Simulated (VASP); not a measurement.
A run of VASP 6.6.1 is set up as follows.

Contents of INCAR:

```
  PREC = Accurate
  ENCUT = 600
  EDIFF = 1E-7
  ISMEAR = 0
  SIGMA = 0.1
  LREAL = False
  LASPH = True
  NELM = 200
  ALGO = Normal
  ISIF = 3
  LWAVE = False
  LCHARG = False
  ISPIN = 2
  MAGMOM = 3.79 0.35
  LORBIT = 11
  LMAXMIX = 4
  GGA = PE
  IVDW = 12
  IBRION = 2
  NSW = 70
  EDIFFG = -0.005
  GGA_COMPAT = False
  NELMIN = 4
  KPAR = 4
```

KPOINTS

```
Automatic mesh
0
Gamma
  18 18 18
```

File POSCAR:

```
FeO
1.0
    1.5232353783      0.8794403557      2.4880041989
   -1.5232353783      0.8794403557      2.4880041989
    0.0000000000     -1.7588807113      2.4880041989
Fe O
1 1
Direct
    0.0000000000      0.0000000000      0.0000000000
    0.5000000000      0.5000000000      0.5000000000
```

Potentials or basis: VASP PAW PBE potentials, release 64 (Fe, O).

Run with:

```bash
$ cat potpaw_PBE.64/Fe/POTCAR potpaw_PBE.64/O/POTCAR > POTCAR
$ mpirun -np 4 vasp_std > vasp.out
```

**Question.** What does it give for the relaxed cell?

**Answer.** a = 3.029 Å, b = 3.029 Å, c = 3.029 Å, α = 59.99°, β = 59.99°, γ = 59.99°.

**Question.** What does it give for the relaxed volume?

**Answer.** 9.82 Å³/atom.

**Question.** Predict the site moments.

**Answer.** Fe +3.62; O +0.30 μB.

Final structure:
```
Fe O
1.0
     1.51411    0.87417    2.47302
    -1.51411    0.87417    2.47302
     0.00000   -1.74834    2.47302
Fe O
1 1
Cartesian
  0.0000 0.0000 0.0000
  0.0000 0.0000 3.7095
```

Caveat: a cell with one magnetic atom can't hold antiferromagnetic order, which such compounds often take.

Run time: the PBE+D3(BJ) cell relaxation behind this (2 atoms in its input) took 1.7 min of wall time on 4 MPI ranks of virtual AMD Turin. The host was shared with other jobs.
